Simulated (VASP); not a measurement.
# Ga2GeSe2 (Imm2) in VASP: single point with PBE

Aim: the single point of Ga2GeSe2 with PBE.

All numbers are computed with VASP 6.6.1; they aren't measurements. Logs are shortened: lines on timing, memory, paths and dates and some standing lists are left out, and cuts for length are marked.

### 1 The cell of the first run

Symmetry: Imm2, No. 44, orthorhombic system. The conventional cell has a = 4.050 Å, b = 12.809 Å, c = 4.636 Å, α = 90.00°, β = 90.00°, γ = 90.00°. Within 4.1 Å of Ga (site symmetry m) lie 5 Se at 2.57 to 3.61 Å and 2 Ge at 2.62 to 3.44 Å and 7 Ga at 3.84 to 4.05 Å. Ge (site symmetry mm2) has 4 Ga at 2.62 to 3.44 Å and 4 Se at 3.10 Å within 3.5 Å. Within 3.4 Å of Se (site symmetry m) lie 3 Ga at 2.57 to 2.61 Å and 2 Ge at 3.10 Å.

### 2 Single point, PBE (atoms taken out)

INCAR

```
SYSTEM = Ga2GeSe2
PREC = Accurate
ENCUT = 500
EDIFF = 1E-6
ISMEAR = 0
SIGMA = 0.15
LREAL = .FALSE.
LASPH = .TRUE.
NELM = 120
ALGO = Normal
ISIF = 2
LWAVE = .FALSE.
LCHARG = .TRUE.
GGA = PE
LELF = .TRUE.
LVHAR = .TRUE.
NBANDS = 34
GGA_COMPAT = .FALSE.
```

KPOINTS

```
regular mesh
0
G
  4 4 4
  0 0 0
```

POSCAR

```
Ga2GeSe2
1.0
   -2.0247557802      6.4043443187      2.3177556197
    2.0247557802     -6.4043443187      2.3177556197
    2.0247557802      6.4043443187     -2.3177556197
Ga Ge Se
2 1 2
Direct
    0.6649250367      0.0151083798      0.6498166569
    0.3652917229      0.0151083798      0.3501833431
    0.8990941406      0.3990941406      0.5000000000
    0.0039475445      0.1603445499      0.8436029946
    0.3167415553      0.1603445499      0.1563970054
```

Potentials or basis: VASP PAW PBE potentials, release 64 (Ga_d, Ge_d, Se).

On the command line:

```
$ cat potpaw_PBE.64/Ga_d/POTCAR potpaw_PBE.64/Ge_d/POTCAR potpaw_PBE.64/Se/POTCAR > POTCAR
$ mpirun -np 1 vasp_std > vasp.out
```

OUTCAR:

```text
SYSTEM = Ga2GeSe2
   PREC = Accurate
   ENCUT = 500
   EDIFF = 1E-6
   ISMEAR = 0
   LREAL = .FALSE.
   LASPH = .TRUE.
   NELM = 120
   ISIF = 2
   GGA = PE

 ion  position               nearest neighbor table
   1  0.665  0.015  0.650-   4 2.57   5 2.61   5 2.61   3 2.62
   2  0.365  0.015  0.350-   5 2.57   4 2.61   4 2.61   3 2.62
   3  0.899  0.399  0.500-   1 2.62   2 2.62
   4  0.004  0.160  0.844-   1 2.57   2 2.61   2 2.61
   5  0.317  0.160  0.156-   2 2.57   1 2.61   1 2.61

  LATTYP: Found a body centered orthorhombic cell.
 ALAT       =     4.0495115604
 B/A-ratio  =     1.1447087310
 C/A-ratio  =     3.1630206375

  Lattice vectors:

 A1 = (   2.0247557802,  -6.4043443187,  -2.3177556197)
 A2 = (  -2.0247557802,  -6.4043443187,   2.3177556197)
 A3 = (  -2.0247557802,   6.4043443187,  -2.3177556197)

Analysis of symmetry for initial positions (statically):
=====================================================================
 Subroutine PRICEL returns:
 Original cell was already a primitive cell.

 Routine SETGRP: Setting up the symmetry group for a
 body centered orthorhombic supercell.

 Subroutine GETGRP returns: Found  4 space group operations
 (whereof  4 operations were pure point group operations)
 out of a pool of  8 trial point group operations.

The static configuration has the point symmetry C_2v.

Analysis of symmetry for dynamics (positions and initial velocities):
=====================================================================
 Subroutine PRICEL returns:
 Original cell was already a primitive cell.

 Routine SETGRP: Setting up the symmetry group for a
 body centered orthorhombic supercell.

 Subroutine GETGRP returns: Found  4 space group operations
 (whereof  4 operations were pure point group operations)
 out of a pool of  8 trial point group operations.

The dynamic configuration has the point symmetry C_2v.

 Subroutine INISYM returns: Found  4 space group operations
 (whereof  4 operations are pure point group operations),
 and found     1 'primitive' translations

----------------------------------------------------------------------------------------

                                     Primitive cell

  volume of cell :     120.2195

  direct lattice vectors                    reciprocal lattice vectors
    -2.024755780  6.404344319  2.317755620     0.000000000  0.078072005  0.215725936
     2.024755780 -6.404344319  2.317755620     0.246943362  0.000000000  0.215725936
     2.024755780  6.404344319 -2.317755620     0.246943362  0.078072005  0.000000000

  length of vectors
     7.105438286  7.105438286  7.105438286     0.229418651  0.327900448  0.258990853

  position of ions in fractional coordinates (direct lattice)
     0.664925037  0.015108380  0.649816657
     0.365291723  0.015108380  0.350183343
     0.899094141  0.399094141  0.500000000
     0.003947545  0.160344550  0.843602995
     0.316741555  0.160344550  0.156397005

  ion indices of the primitive-cell ions
   primitive index   ion index
                 1           1
                 2           2
                 3           3
                 4           4
                 5           5

----------------------------------------------------------------------------------------

 KPOINTS: regular mesh

Automatic generation of k-mesh.
 Grid dimensions read from file:
 generate k-points for:    4    4    4

 Generating k-lattice:

  Cartesian coordinates                     Fractional coordinates (reciprocal lattice)
     0.000000000  0.019518001  0.053931484     0.250000000  0.000000000  0.000000000
     0.061735841  0.000000000  0.053931484     0.000000000  0.250000000  0.000000000
     0.061735841  0.019518001  0.000000000     0.000000000  0.000000000  0.250000000

  Length of vectors
     0.057354663  0.081975112  0.064747713

  Shift w.r.t. Gamma in fractional coordinates (k-lattice)
     0.000000000  0.000000000  0.000000000

 Subroutine IBZKPT returns following result:
 ===========================================

 Found     18 irreducible k-points:

 Following reciprocal coordinates:
            Coordinates               Weight
  0.000000  0.000000  0.000000      1.000000
  0.250000  0.000000  0.000000      4.000000
  0.500000  0.000000  0.000000      2.000000
  0.000000  0.250000  0.000000      4.000000
  0.250000  0.250000  0.000000      8.000000
  0.500000  0.250000  0.000000      8.000000
[... 10 lines left out ...]
 -0.250000 -0.250000  0.250000      2.000000
  0.500000  0.500000  0.500000      1.000000
   k-points           NKPTS =     18   k-points in BZ     NKDIM =     18   number of bands    NBANDS=     34
   number of dos      NEDOS =    301   number of ions     NIONS =      5
   total plane-waves  NPLWV = 157464
   dimension x,y,z NGX =    54 NGY =   54 NGZ =   54
   dimension x,y,z NGXF=   108 NGYF=  108 NGZF=  108
   ions per type =               2   1   2
   NGX,Y,Z   is equivalent  to a cutoff of  12.63, 12.63, 12.63 a.u.
   NGXF,Y,Z  is equivalent  to a cutoff of  25.27, 25.27, 25.27 a.u.
 SYSTEM =  Ga2GeSe2
   PREC   = accura    normal or accurate (medium, high low for compatibility)
   ISTART =      0    job   : 0-new  1-cont  2-samecut
   ICHARG =      2    charge: 1-file 2-atom 10-const
   ISPIN  =      1    spin polarized calculation?
   LNONCOLLINEAR =      F non collinear calculations
   LSORBIT =      F    spin-orbit coupling
   LASPH  =      T    aspherical Exc in radial PAW
   ENCUT  =  500.0 eV  36.75 Ry    6.06 a.u.  12.95 12.95 12.95*2*pi/ulx,y,z
   NELM   =    120;   NELMIN=  2; NELMDL= -5     # of ELM steps
   EDIFF  = 0.1E-05   stopping-criterion for ELM
   LREAL  =      F    real-space projection
   EDIFFG = 0.1E-04   stopping-criterion for IOM
   NSW    =      0    number of steps for IOM
   IBRION =     -1    ionic relax: 0-MD 1-quasi-New 2-CG
   NFREE  =      0    steps in history (QN), initial steepest desc. (CG)
   ISIF   =      2    stress and relaxation
   ISYM   =      2    0-nonsym 1-usesym 2-fastsym
   POTIM  = 0.5000    time-step for ionic-motion
   TEBEG  =    0.0;   TEEND  =   0.0 temperature during run
   PSTRESS=    0.0 pullay stress
   NELECT =      52.0000    total number of electrons
   NUPDOWN=      -1.0000    fix difference up-down
   EMIN   =  10.00;   EMAX   =-10.00  energy-range for DOS
   EFERMI =   0.00;   METHOD = LEGACY
   ISMEAR =     0;   SIGMA  =   0.15  broadening in eV -4-tet -1-fermi 0-gaus
   EFERMI_NEDOS =   21; number of points for ismear=-14 and -15
   IALGO  =     38    algorithm
   IMIX   =      4    mixing-type and parameters
     AMIX     =   0.40;   BMIX     =  1.00
     AMIX_MAG =   1.60;   BMIX_MAG =  1.00
  volume/ion in A,a.u.               =      24.04       162.26
  Fermi-wavevector in a.u.,A,eV,Ry     =   1.238086  2.339644 20.855799  1.532858
  Thomas-Fermi vector in A             =   2.372626
   LORBIT       =      0    0 simple, 1 ext, 2 COOP (PROOUT), +10 PAW based schemes
   GGA     = PE    functional components
   LHFCALC =     F    Hartree Fock is set to
   AEXX    =    0.0000 exact exchange contribution
   IVDW    =     0    specifies the selected vdW correction
   LEPSILON=     F    determine dielectric tensor
   LRPA    =     F    only Hartree local field effects (RPA)
 non-spin polarized calculation
 Gauss-broadening in eV      SIGMA  =   0.15
  energy-cutoff  :      500.00
  volume of cell :      120.22
 maximum number of plane-waves:      3074
 NGX is ok and might be reduce to    54

 number of electron      51.9999992 magnetization

 Free energy of the ion-electron system (eV)
  ---------------------------------------------------
  ext. energy  EPLUGINS =         0.00000000
  ---------------------------------------------------
  free energy    TOTEN  =       -18.43291067 eV

  energy without entropy =      -18.42845320  energy(sigma->0) =      -18.43068194

 E-fermi :   3.9057     XC(G=0):  -9.5825

 val. band max:        3.8845555187   @ k =   0.0000   0.0000   0.0000
 cond. band min:       4.0025350403   @ k =   0.5000   0.5000   0.0000
 fundamental gap:      0.1179795215
 Fermi energy:         3.9057233556

 k-point     1 :       0.0000    0.0000    0.0000
  band No.  band energies     occupation
      1     -20.9071      2.00000
      2     -20.8692      2.00000
      3     -20.8584      2.00000
      4     -20.7643      2.00000
      5     -20.7537      2.00000
      6     -11.1125      2.00000
[... 26 lines left out ...]
     33       8.9503      0.00000
     34       9.5013      0.00000

 k-point     2 :       0.2500    0.0000    0.0000
  band No.  band energies     occupation
      1     -20.9070      2.00000
      2     -20.8692      2.00000
      3     -20.8585      2.00000
      4     -20.7645      2.00000
      5     -20.7533      2.00000
      6     -11.0943      2.00000
[... 26 lines left out ...]
     33       8.7493      0.00000
     34       9.0687      0.00000

 k-point     3 :       0.5000    0.0000    0.0000
  band No.  band energies     occupation
      1     -20.9069      2.00000
      2     -20.8692      2.00000
      3     -20.8587      2.00000
      4     -20.7647      2.00000
      5     -20.7529      2.00000
      6     -11.0558      2.00000
[... 26 lines left out ...]
     33       8.9764      0.00000
     34       9.8716      0.00000

 k-point     4 :       0.0000    0.2500    0.0000
  band No.  band energies     occupation
      1     -20.9050      2.00000
      2     -20.8700      2.00000
      3     -20.8592      2.00000
      4     -20.7644      2.00000
      5     -20.7532      2.00000
      6     -11.1017      2.00000
[... 26 lines left out ...]
     33       8.7083      0.00000
     34       9.5137      0.00000

 k-point     5 :       0.2500    0.2500    0.0000
  band No.  band energies     occupation
      1     -20.9048      2.00000
      2     -20.8700      2.00000
      3     -20.8593      2.00000
      4     -20.7645      2.00000
      5     -20.7529      2.00000
      6     -11.0958      2.00000
[... 399 lines left out ...]
 k-point    16 :       0.5000   -0.2500    0.2500
  band No.  band energies     occupation
      1     -20.9070      2.00000
      2     -20.8692      2.00000
      3     -20.8585      2.00000
      4     -20.7645      2.00000
      5     -20.7533      2.00000
      6     -11.1036      2.00000
[... 26 lines left out ...]
     33       8.9551      0.00000
     34       9.1820      0.00000

 k-point    17 :      -0.2500   -0.2500    0.2500
  band No.  band energies     occupation
      1     -20.9069      2.00000
      2     -20.8692      2.00000
      3     -20.8587      2.00000
      4     -20.7647      2.00000
      5     -20.7529      2.00000
      6     -11.0591      2.00000
[... 26 lines left out ...]
     33       8.8569      0.00000
     34      10.2142      0.00000

 k-point    18 :       0.5000    0.5000    0.5000
  band No.  band energies     occupation
      1     -20.9071      2.00000
      2     -20.8692      2.00000
      3     -20.8584      2.00000
      4     -20.7643      2.00000
      5     -20.7537      2.00000
      6     -11.1252      2.00000
[... 26 lines left out ...]
     33       8.8108      0.00000
     34       9.6778      0.00000

------------------------ aborting loop because EDIFF is reached ----------------------------------------

  FORCE on cell =-STRESS in cart. coord.  units (eV):
  Direction    XX          YY          ZZ          XY          YZ          ZX
  --------------------------------------------------------------------------------------
  -------------------------------------------------------------------------------------
  Total        0.1148078     -0.1143501      0.1896348      0.0000000      0.0000000      0.0000000
  in kB        1.5300546     -1.5239555      2.5272822      0.0000000      0.0000000      0.0000000
  external PRESSURE =       0.8444605 kB  Pullay stress =       0.0000000 kB

 VOLUME and BASIS-vectors are now :
 -----------------------------------------------------------------------------
  energy-cutoff  :      500.00
  volume of cell :      120.22
      direct lattice vectors                 reciprocal lattice vectors
    -2.024755780  6.404344319  2.317755620     0.000000000  0.078072005  0.215725936
     2.024755780 -6.404344319  2.317755620     0.246943362  0.000000000  0.215725936
     2.024755780  6.404344319 -2.317755620     0.246943362  0.078072005  0.000000000

 POSITION                                       TOTAL-FORCE (eV/Angst)
 -----------------------------------------------------------------------------------
     -0.00000      8.32330      0.07004        -0.000000      0.027541      0.024787
      0.00000      4.48539      0.07004         0.000000     -0.027541      0.024787
      0.00000      6.40434      1.85001         0.000000     -0.000000      0.017173
      2.02476      4.40110     -1.57448        -0.000000     -0.012080     -0.033373
      0.00000      2.00324      0.74328         0.000000      0.012080     -0.033373
 -----------------------------------------------------------------------------------
    total drift:                                0.000000     -0.000002      0.000059

  FREE ENERGIE OF THE ION-ELECTRON SYSTEM (eV)
  ---------------------------------------------------
  free  energy   TOTEN  =       -18.4329106739 eV

  energy  without entropy=      -18.4284532000  energy(sigma->0) =      -18.43068194
```

It took 3.6 min on 1 thread of Intel Xeon 8481C, shared host; peak memory 0.4 GiB.

What came out:

```
Free energy            : -18.4329 eV
Pressure               : 0.1 GPa
Largest force          : 0.037 eV/Å
Band gap on the k mesh : 0.12 eV (least direct gap 0.91 eV)
```

Forces on the atoms (eV/Å):
```
Ga   0.000  0.028  0.025
Ga   0.000 -0.028  0.025
Ge   0.000  0.000  0.017
Se   0.000 -0.012 -0.033
Se   0.000  0.012 -0.033
```

Stress tensor (GPa, compression positive):
```
 0.15  0.00  0.00
 0.00 -0.15  0.00
 0.00  0.00  0.25
```

Levels at points of the mesh, in eV from the valence-band top:
| k point | band 23 | band 24 | band 25 | band 26 | band 27 | band 28 | band 29 | band 30 |
| --- | --- | --- | --- | --- | --- | --- | --- | --- |
| (0.00, 0.00, 0.00) | -3.07 | -2.47 | -0.16 | 0.00 | 0.91 | 2.16 | 2.34 | 3.17 |
| (0.50, 0.00, 0.00) | -2.28 | -1.94 | -1.13 | -0.21 | 0.71 | 1.11 | 2.48 | 2.81 |
| (0.00, 0.50, 0.00) | -3.71 | -3.42 | -1.60 | -1.23 | 0.66 | 1.66 | 3.60 | 4.60 |
| (0.50, 0.50, 0.00) | -2.79 | -2.43 | -1.17 | -0.94 | 0.12 | 1.27 | 1.59 | 2.77 |
| (0.50, 0.50, 0.50) | -2.41 | -2.18 | -1.95 | -1.56 | 1.14 | 1.93 | 2.02 | 3.17 |

Caveat: the cell differs from its parent crystal (atoms taken out). A k mesh can miss the band edges.
